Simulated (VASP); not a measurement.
Wanted: the native input for a VASP 6.6.1 run.

```
Task                   : single point
Functional             : PBE
Potentials or basis    : VASP PAW PBE potentials, release 64 (Al, P)
Cutoff                 : 500 eV
k mesh                 : 4 × 4 × 4
Occupations            : gaussian, width 0.2 eV
Spin                   : no spin polarisation
Dipole correction      : no
Further INCAR settings : ALGO = Normal; EDIFF = 1e-06; NBANDS = 22
```

The structure of Al5P2 lies in POSCAR:

```
Al5P2
1.0
    0.0000000000      4.3895350879      4.3895350879
    4.3895350879      0.0000000000      4.3895350879
    4.3895350879      4.3895350879      0.0000000000
Al P
5 2
Direct
    0.5000000000      0.5000000000      0.5000000000
    0.8978433709      0.8978433709      0.8978433709
    0.8978433709      0.8978433709      0.3064698873
    0.8978433709      0.3064698873      0.8978433709
    0.3064698873      0.8978433709      0.8978433709
    0.2500000000      0.2500000000      0.2500000000
    0.7500000000      0.7500000000      0.7500000000
```

The cell was generated, and may not be a known phase.

One way to write it, as run:

INCAR

```
SYSTEM = Al5P2
PREC = Accurate
ENCUT = 500
EDIFF = 1E-6
ISMEAR = 0
SIGMA = 0.2
LREAL = .False.
LASPH = .True.
NELM = 120
ALGO = Normal
ISIF = 2
LWAVE = .False.
LCHARG = .True.
GGA = PE
LELF = .True.
LVHAR = .True.
NBANDS = 22
GGA_COMPAT = .False.
```

KPOINTS

```
Automatic mesh
0
Gamma
  4 4 4
  0 0 0
```

Potentials or basis: VASP PAW PBE potentials, release 64 (Al, P).

Command:

```bash
$ cat potpaw_PBE.64/Al/POTCAR potpaw_PBE.64/P/POTCAR > POTCAR
$ mpirun -np 1 vasp_std > vasp.out
```

Results of the run:

```yaml
Pressure: 0.5 GPa
Largest_force: 0.084 eV/Å
Band_gap_on_the_k_mesh: zero (an odd number of electrons rules out a gap without spin polarisation)
```

Run time: 99 s on 1 thread of Intel Xeon 8481C, with other jobs on the host, peak memory 0.31 GiB.
